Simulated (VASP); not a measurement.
Wanted: the native input for a VASP 6.6.1 run.

```
Task                   : electric field gradients
Functional             : PBE
Potentials or basis    : VASP PAW PBE potentials, release 64 (Be)
Cutoff                 : 520 eV
k mesh                 : 20 × 20 × 11
Occupations            : tetrahedron
Spin                   : no spin polarisation
Dipole correction      : no
Further INCAR settings : ALGO = Normal; EDIFF = 1e-08; NBANDS = 9
```

The structure of Be lies in POSCAR:

```
Be
1.0
    2.2995019849     -0.0459900397     -0.0459900397
   -1.1895795352      2.0144221548     -0.0168335228
   -0.0720180000     -0.0720180000      3.6009000000
Be
2
Direct
    0.3333333333      0.6666666667      0.2500000000
    0.6666666667      0.3333333333      0.7500000000
```

The input as run:

INCAR

```
SYSTEM = Be
PREC = Accurate ; ENCUT = 520
EDIFF = 1E-8 ; ISMEAR = -4
SIGMA = 0.1 ; LREAL = .FALSE.
LASPH = .TRUE. ; NELM = 80
ALGO = Normal ; ISIF = 2
LWAVE = .FALSE. ; LCHARG = .FALSE.
GGA = PE ; LEFG = .TRUE.
NBANDS = 9
```

KPOINTS

```
regular mesh
0
G
  20 20 11
  0 0 0
```

Potentials or basis: VASP PAW PBE potentials, release 64 (Be).

Command:

```console
$ cat potpaw_PBE.64/Be/POTCAR > POTCAR
$ mpirun -np 1 vasp_std > vasp.out
```

It gave:

```json
{
  "Pressure": "-4.1 GPa",
  "Largest force": "0.116 eV/Å",
  "Band gap on the k mesh": "zero (bands 2 and 3 overlap by 1.66 eV)",
  "Largest electric field gradient by atom": "Be -1.0 V/Å²"
}
```

Caveat: the cell stands under tension; without QUAD_EFG the Cq values of the log hold for a quadrupole moment of 1 mb, not for the nuclei; tetrahedron occupations give inexact forces and stress in metals.

Wall time 100 s on 1 thread of Intel(R) Xeon(R) 6975P-C (Granite Rapids) (shared host), peak memory 0.39 GiB.
